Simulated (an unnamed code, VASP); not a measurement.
## Two plane-wave programs on B10Pt

```
B Pt
1.0
     4.90091    0.00000    0.00000
    -2.45046    4.24432    0.00000
     0.00000    0.00000    4.20329
B Pt
10 1
Direct
  0.81009 0.18991 0.00000
  0.81009 0.62018 0.00000
  0.37982 0.18991 0.00000
  0.18991 0.81009 0.00000
  0.18991 0.37982 0.00000
  0.62018 0.81009 0.00000
  0.33333 0.66667 0.64731
  0.33333 0.66667 0.35269
  0.66667 0.33333 0.35269
  0.66667 0.33333 0.64731
  0.00000 0.00000 0.00000
```

Alike in both runs: task relaxation of cell and atoms; functional PBE; k mesh 6 × 6 × 4; occupations gaussian, width 0.1 eV; no spin polarisation.

|  | VASP | unnamed code |
| --- | --- | --- |
| version | VASP 6.6.1 | unnamed code |
| potentials or method | VASP PAW PBE potentials, release 64 (B, Pt), cutoff 600 eV | scalar-relativistic, plane waves, PAW |
| valence electrons in the cell | 40 | 48 |

|  | VASP | unnamed code | unnamed code less VASP |
| --- | --- | --- | --- |
| gap on the k mesh at the Fermi level, each at its own relaxed structure (eV) | none | none | - |
| relaxed volume (Å³/atom) | 10.59 | 10.59 | +0.001 |
| relaxed cell length with the largest relative difference (Å) | 4.298 | 4.295 | -0.0031 |

A gap of «none» marks a metal or a gap that the smearing closes. VASP's potentials hold 40 valence electrons a cell and the unnamed code's 48, so a difference there can come from the potentials and not from the codes.

The k mesh is coarse, so the values compare programs but aren't converged. Spin-orbit coupling is off throughout. Noted on VASP's run: the volume moved by over 15 %.

How long it took:

|  | VASP | unnamed code |
| --- | --- | --- |
| wall time | not given | 99 s |
| run on | 1 core | 1 thread |
| processor | AMD EPYC 9R14 (Zen 4) | Intel Xeon at 2.5 GHz (Skylake/Cascade Lake) |
| launch command | `mpirun -np 1 vasp_std > vasp.out` | `dft run input.yaml --threads 1 --pin off --max-ram 2560MiB --backend cpu --events-out ev --progress --plain --runs-dir out` |

Each time is that of a single run on a shared host, so it is rough. The unnamed code's time covers its whole relaxation, of 10 steps. The unnamed code was a development build. These times show the scale of the cost.
